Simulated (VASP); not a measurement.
# AlGa3N4 (Cmc2_1) in VASP: single point with r2SCAN

Aim: the single point of AlGa3N4 with r2SCAN.

All numbers are computed with VASP 6.6.1; they aren't measurements. Logs are shortened: lines on timing, memory, paths and dates and some standing lists are left out, and cuts for length are marked.

## Step 1: The cell of the first run

It takes space group Cmc2_1 (No. 36, orthorhombic). Conventional cell: a = 6.329 Å, b = 10.958 Å, c = 5.142 Å, α = 90.00°, β = 90.00°, γ = 90.00°. Al (site symmetry m) has 4 N at 1.89 to 1.90 Å within 2.5 Å. Within 2.6 Å of Ga (site symmetry 1) lie 4 N at 1.94 to 1.96 Å. Within 2.6 Å of Ga (site symmetry m) lie 4 N at 1.94 to 1.95 Å. Within 2.5 Å of N (site symmetry m) lie 2 Al at 1.90 Å and 2 Ga at 1.95 Å. Within 2.5 Å of N (site symmetry 1) lie 1 Al at 1.89 Å and 3 Ga at 1.95 to 1.96 Å. Within 2.6 Å of N (site symmetry m) lie 4 Ga at 1.94 to 1.95 Å.

## Step 2: Single point, r2SCAN

File POSCAR:

```
AlGa3N4
1.0
    0.0000000000      0.0000000000     -5.1415351949
    3.1644403715      5.4809715009      0.0000000000
    3.1627084109     -5.4799715530      0.0000000000
Al Ga N
2 6 8
Direct
    0.0016258849      0.1674182750      0.3348365500
    0.5016258849      0.3325817250      0.6651634500
    0.0010222415      0.1679938395      0.8326779208
    0.0012731172      0.6662943786      0.3325887572
    0.0010222415      0.6646840813      0.8326779208
    0.5010222415      0.3320061605      0.1673220792
    0.5012731172      0.8337056214      0.6674112428
    0.5010222415      0.8353159187      0.1673220792
    0.6312645483      0.1702394131      0.3404788263
    0.6205755099      0.1705984508      0.8303454356
    0.6226409467      0.6664392188      0.3328784375
    0.6205755099      0.6597469848      0.8303454356
    0.1312645483      0.3297605869      0.6595211737
    0.1205755099      0.3294015492      0.1696545644
    0.1226409467      0.8335607812      0.6671215625
    0.1205755099      0.8402530152      0.1696545644
```

File INCAR.step1:

```
SYSTEM = AlGa3N4
PREC = Accurate ; ENCUT = 520
ISMEAR = 0 ; SIGMA = 0.02
LREAL = Auto ; LASPH = .True.
NELM = 60 ; NBANDS = 76
GGA = PE ; ALGO = Normal
EDIFF = 1E-4 ; LWAVE = .True.
LCHARG = .False.
```

File INCAR.step2:

```
SYSTEM = AlGa3N4
PREC = Accurate ; ENCUT = 520
EDIFF = 1E-6 ; ISMEAR = 0
SIGMA = 0.02 ; LREAL = Auto
LASPH = .True. ; NELM = 60
ALGO = Normal ; ISIF = 2
LWAVE = .False. ; LCHARG = .False.
METAGGA = R2SCAN ; LMIXTAU = .True.
NBANDS = 76 ; ISTART = 1
```

File KPOINTS:

```
regular mesh
0
Gamma
  6 6 6
  0 0 0
```

Potentials or basis: VASP PAW PBE potentials, release 64 (Al, Ga_d, N).

The run is started by

```
cat potpaw_PBE.64/Al/POTCAR potpaw_PBE.64/Ga_d/POTCAR potpaw_PBE.64/N/POTCAR > POTCAR
cp INCAR.step1 INCAR
mpirun -np 1 vasp_std > vasp.out
cp INCAR.step2 INCAR
mpirun -np 1 vasp_std > vasp.out
```

OUTCAR:

```text
SYSTEM = AlGa3N4
   PREC = Accurate
   ENCUT = 520
   EDIFF = 1E-6
   ISMEAR = 0
   LREAL = Auto
   LASPH = .True.
   NELM = 60
   ISIF = 2
   METAGGA = R2SCAN
   ISTART = 1

 ion  position               nearest neighbor table
   1  0.002  0.167  0.335-  14 1.89  16 1.89  13 1.90   9 1.90   2 3.14   2 3.14
   2  0.502  0.333  0.665-  10 1.89  12 1.89   9 1.90  13 1.90   1 3.14   1 3.14
   3  0.001  0.168  0.833-  15 1.94  14 1.95  13 1.95  10 1.96
   4  0.001  0.666  0.333-  15 1.94  16 1.95  14 1.95  11 1.95
   5  0.001  0.665  0.833-  15 1.94  16 1.95  13 1.95  12 1.96
   6  0.501  0.332  0.167-  11 1.94  10 1.95   9 1.95  14 1.96
   7  0.501  0.834  0.667-  11 1.94  12 1.95  10 1.95  15 1.95
   8  0.501  0.835  0.167-  11 1.94  12 1.95   9 1.95  16 1.96
   9  0.631  0.170  0.340-   2 1.90   1 1.90   8 1.95   6 1.95
  10  0.621  0.171  0.830-   2 1.89   7 1.95   6 1.95   3 1.96
  11  0.623  0.666  0.333-   7 1.94   8 1.94   6 1.94   4 1.95
  12  0.621  0.660  0.830-   2 1.89   7 1.95   8 1.95   5 1.96
  13  0.131  0.330  0.660-   1 1.90   2 1.90   5 1.95   3 1.95
  14  0.121  0.329  0.170-   1 1.89   4 1.95   3 1.95   6 1.96
  15  0.123  0.834  0.667-   4 1.94   5 1.94   3 1.94   7 1.95
  16  0.121  0.840  0.170-   1 1.89   4 1.95   5 1.95   8 1.96

  LATTYP: Found a base centered orthorhombic cell.
 ALAT       =     6.3288807429
 B/A-ratio  =     1.7314188172
 C/A-ratio  =     0.8123924915

  Lattice vectors:

 A1 = (  -3.1627084109,   5.4799715530,   0.0000000000)
 A2 = (   6.3271487824,   0.0009999479,   0.0000000000)
 A3 = (   0.0000000000,   0.0000000000,  -5.1415351949)

Analysis of symmetry for initial positions (statically):
=====================================================================
 Subroutine PRICEL returns:
 Original cell was already a primitive cell.

 Routine SETGRP: Setting up the symmetry group for a
 base centered orthorhombic supercell.

 Subroutine GETGRP returns: Found  4 space group operations
 (whereof  2 operations were pure point group operations)
 out of a pool of  8 trial point group operations.

The static configuration has the point symmetry C_1h.
 The point group associated with its full space group is C_2v.

Analysis of symmetry for dynamics (positions and initial velocities):
=====================================================================
 Subroutine PRICEL returns:
 Original cell was already a primitive cell.

 Routine SETGRP: Setting up the symmetry group for a
 base centered orthorhombic supercell.

 Subroutine GETGRP returns: Found  4 space group operations
 (whereof  2 operations were pure point group operations)
 out of a pool of  8 trial point group operations.

The dynamic configuration has the point symmetry C_1h.
 The point group associated with its full space group is C_2v.

 Subroutine INISYM returns: Found  4 space group operations
 (whereof  2 operations are pure point group operations),
 and found     1 'primitive' translations

----------------------------------------------------------------------------------------

                                     Primitive cell

  volume of cell :     178.2866

  direct lattice vectors                    reciprocal lattice vectors
     0.000000000  0.000000000 -5.141535195     0.000000000  0.000000000 -0.194494438
     3.164440372  5.480971501  0.000000000     0.158034658  0.091208054  0.000000000
     3.162708411 -5.479971553  0.000000000     0.158063496 -0.091258002  0.000000000

  length of vectors
     5.141535195  6.328880743  6.327148861     0.194494438  0.182466058  0.182516003

  position of ions in fractional coordinates (direct lattice)
     0.001625885  0.167418275  0.334836550
     0.501625885  0.332581725  0.665163450
     0.001022242  0.167993839  0.832677921
     0.001273117  0.666294379  0.332588757
     0.001022242  0.664684081  0.832677921
     0.501022242  0.332006161  0.167322079
[... 8 lines left out ...]
     0.122640947  0.833560781  0.667121563
     0.120575510  0.840253015  0.169654564

  ion indices of the primitive-cell ions
   primitive index   ion index
                 1           1
                 2           2
                 3           3
                 4           4
                 5           5
                 6           6
[... 8 lines left out ...]
                15          15
                16          16

----------------------------------------------------------------------------------------

 KPOINTS: regular mesh

Automatic generation of k-mesh.
 Grid dimensions read from file:
 generate k-points for:    6    6    6

 Generating k-lattice:

  Cartesian coordinates                     Fractional coordinates (reciprocal lattice)
     0.000000000  0.000000000 -0.032415740     0.166666667  0.000000000  0.000000000
     0.026339110  0.015201342  0.000000000     0.000000000  0.166666667 -0.000000000
     0.026343916 -0.015209667  0.000000000     0.000000000 -0.000000000  0.166666667

  Length of vectors
     0.032415740  0.030411010  0.030419334

  Shift w.r.t. Gamma in fractional coordinates (k-lattice)
     0.000000000  0.000000000  0.000000000

 Subroutine IBZKPT returns following result:
 ===========================================

 Found     52 irreducible k-points:

 Following reciprocal coordinates:
            Coordinates               Weight
  0.000000  0.000000  0.000000      1.000000
  0.166667  0.000000  0.000000      2.000000
  0.333333  0.000000  0.000000      2.000000
  0.500000  0.000000  0.000000      1.000000
  0.000000  0.166667  0.000000      4.000000
  0.166667  0.166667  0.000000      8.000000
[... 16 lines left out ...]
  0.333333  0.166667  0.166667      8.000000
  0.500000  0.166667  0.166667      4.000000
 [... further k-points ...]
   k-points           NKPTS =     52   k-points in BZ     NKDIM =     52   number of bands    NBANDS=     76
   number of dos      NEDOS =    301   number of ions     NIONS =     16
   total plane-waves  NPLWV =  92160
   dimension x,y,z NGX =    40 NGY =   48 NGZ =   48
   dimension x,y,z NGXF=    80 NGYF=   96 NGZF=   96
   ions per type =               2   6   8
   NGX,Y,Z   is equivalent  to a cutoff of  12.93, 12.61, 12.61 a.u.
   NGXF,Y,Z  is equivalent  to a cutoff of  25.87, 25.22, 25.22 a.u.
 SYSTEM =  AlGa3N4
   PREC   = accura    normal or accurate (medium, high low for compatibility)
   ISTART =      1    job   : 0-new  1-cont  2-samecut
   ICHARG =      0    charge: 1-file 2-atom 10-const
   ISPIN  =      1    spin polarized calculation?
   LNONCOLLINEAR =      F non collinear calculations
   LSORBIT =      F    spin-orbit coupling
   LASPH  =      T    aspherical Exc in radial PAW
   ENCUT  =  520.0 eV  38.22 Ry    6.18 a.u.   9.56 11.77 11.76*2*pi/ulx,y,z
   NELM   =     60;   NELMIN=  2; NELMDL=  0     # of ELM steps
   EDIFF  = 0.1E-05   stopping-criterion for ELM
   LREAL  =      T    real-space projection
   EDIFFG = 0.1E-04   stopping-criterion for IOM
   NSW    =      0    number of steps for IOM
   IBRION =     -1    ionic relax: 0-MD 1-quasi-New 2-CG
   NFREE  =      0    steps in history (QN), initial steepest desc. (CG)
   ISIF   =      2    stress and relaxation
   ISYM   =      2    0-nonsym 1-usesym 2-fastsym
   POTIM  = 0.5000    time-step for ionic-motion
   TEBEG  =    0.0;   TEEND  =   0.0 temperature during run
   PSTRESS=    0.0 pullay stress
   NELECT =     124.0000    total number of electrons
   NUPDOWN=      -1.0000    fix difference up-down
   EMIN   =  10.00;   EMAX   =-10.00  energy-range for DOS
   EFERMI =   0.00;   METHOD = LEGACY
   ISMEAR =     0;   SIGMA  =   0.02  broadening in eV -4-tet -1-fermi 0-gaus
   EFERMI_NEDOS =   21; number of points for ismear=-14 and -15
   IALGO  =     38    algorithm
   IMIX   =      4    mixing-type and parameters
     AMIX     =   0.40;   BMIX     =  1.00
     AMIX_MAG =   1.60;   BMIX_MAG =  1.00
  volume/ion in A,a.u.               =      11.14        75.20
  Fermi-wavevector in a.u.,A,eV,Ry     =   1.450471  2.740993 28.624847  2.103867
  Thomas-Fermi vector in A             =   2.568079
   LORBIT       =      0    0 simple, 1 ext, 2 COOP (PROOUT), +10 PAW based schemes
   METAGGA = R2SCAN    functional components
   LHFCALC =     F    Hartree Fock is set to
   AEXX    =    0.0000 exact exchange contribution
   IVDW    =     0    specifies the selected vdW correction
   LEPSILON=     F    determine dielectric tensor
   LRPA    =     F    only Hartree local field effects (RPA)
 non-spin polarized calculation
 Gauss-broadening in eV      SIGMA  =   0.02
  energy-cutoff  :      520.00
  volume of cell :      178.29
 maximum number of plane-waves:      4825
 NGX is ok and might be reduce to    40
   NGX = 19   NGY = 23   NGZ = 23

 number of electron     124.0000048 magnetization

 Free energy of the ion-electron system (eV)
  ---------------------------------------------------
  ext. energy  EPLUGINS =         0.00000000
  ---------------------------------------------------
  free energy    TOTEN  =      -169.87489261 eV

  energy without entropy =     -169.87489261  energy(sigma->0) =     -169.87489261

 E-fermi :   5.4304     XC(G=0): -12.3663

 val. band max:        5.2659366532   @ k =   0.0000   0.0000   0.0000
 cond. band min:       8.1809019649   @ k =   0.0000   0.0000   0.0000
 fundamental gap:      2.9149653116
 Fermi energy:         5.4303859517

 k-point     1 :       0.0000    0.0000    0.0000
  band No.  band energies     occupation
      1     -11.3279      2.00000
      2     -10.3301      2.00000
      3     -10.3238      2.00000
      4     -10.2278      2.00000
      5     -10.1366      2.00000
      6      -9.9424      2.00000
[... 66 lines left out ...]
     73      12.7897      0.00000
     74      14.8406      0.00000

 k-point     2 :       0.1667    0.0000    0.0000
  band No.  band energies     occupation
      1     -11.2418      2.00000
      2     -10.3421      2.00000
      3     -10.3005      2.00000
      4     -10.2307      2.00000
      5     -10.1067      2.00000
      6      -9.9389      2.00000
[... 1686 lines left out ...]
 k-point    24 :       0.5000    0.1667    0.1667
  band No.  band energies     occupation
      1     -10.5710      2.00000
      2     -10.5710      2.00000
      3     -10.2326      2.00000
      4     -10.2326      2.00000
      5      -9.9992      2.00000
      6      -9.9992      2.00000
[... 66 lines left out ...]
     73      13.9914      0.00000
     74      13.9914      0.00000

 [... further k-points ...]

 [bands above 74 left out]

------------------------ aborting loop because EDIFF is reached ----------------------------------------

  FORCE on cell =-STRESS in cart. coord.  units (eV):
  Direction    XX          YY          ZZ          XY          YZ          ZX
  --------------------------------------------------------------------------------------
  -------------------------------------------------------------------------------------
  Total        0.6107208      0.5930502      0.3143610     -0.0153031      0.0000000      0.0000000
  in kB        5.4882578      5.3294610      2.8250132     -0.1375220      0.0000000      0.0000000
  external PRESSURE =       4.5475773 kB  Pullay stress =       0.0000000 kB

 VOLUME and BASIS-vectors are now :
 -----------------------------------------------------------------------------
  energy-cutoff  :      520.00
  volume of cell :      178.29
      direct lattice vectors                 reciprocal lattice vectors
     0.000000000  0.000000000 -5.141535195     0.000000000  0.000000000 -0.194494438
     3.164440372  5.480971501  0.000000000     0.158034658  0.091208054  0.000000000
     3.162708411 -5.479971553  0.000000000     0.158063496 -0.091258002  0.000000000

 POSITION                                       TOTAL-FORCE (eV/Angst)
 -----------------------------------------------------------------------------------
      1.58878     -0.91728     -0.00836        -0.004678      0.002701     -0.003535
      3.15615     -1.82221     -2.57913         0.004678     -0.002701     -0.003535
      3.16512     -3.64228     -0.00526        -0.004715     -0.002810      0.002068
      3.16033      1.82936     -0.00655         0.007274     -0.004200      0.010599
      4.73687     -0.91994     -0.00526         0.000076      0.005489      0.002068
      1.57980      0.90280     -2.57602         0.004715      0.002810      0.002068
[... 8 lines left out ...]
      4.74766      0.91292     -0.63056        -0.000057      0.000033      0.001263
      3.19550      3.67570     -0.61994         0.124202      0.070513      0.046197
 -----------------------------------------------------------------------------------
    total drift:                                0.000028     -0.000042      0.129320

  FREE ENERGIE OF THE ION-ELECTRON SYSTEM (eV)
  ---------------------------------------------------
  free  energy   TOTEN  =      -169.8748926054 eV

  energy  without entropy=     -169.8748926054  energy(sigma->0) =     -169.87489261
```

Run time: 56 min. Hardware: 1 thread of Intel Xeon Platinum 8488C (Sapphire Rapids), shared host; peak memory 0.6 GiB.

Results:

```yaml
Free_energy: -169.8749 eV
Pressure: 0.5 GPa
Largest_force: 0.170 eV/Å
Band_gap_on_the_k_mesh: 2.92 eV
```

Forces on the atoms (eV/Å):
```
Al  -0.005  0.003 -0.004
Al   0.005 -0.003 -0.004
Ga  -0.005 -0.003  0.002
Ga   0.007 -0.004  0.011
Ga   0.000  0.005  0.002
Ga   0.005  0.003  0.002
Ga  -0.007  0.004  0.011
Ga   0.000 -0.005  0.002
N    0.116 -0.067 -0.105
N   -0.001  0.143  0.046
N    0.000  0.000  0.001
N   -0.124 -0.071  0.046
N   -0.116  0.067 -0.105
N    0.001 -0.143  0.046
N    0.000  0.000  0.001
N    0.124  0.071  0.046
```

Stress tensor (GPa, compression positive):
```
 0.55 -0.01  0.00
-0.01  0.53  0.00
 0.00  0.00  0.28
```

Caveat: the PAW data sets were made with another functional, which shifts forces and pressure a little.
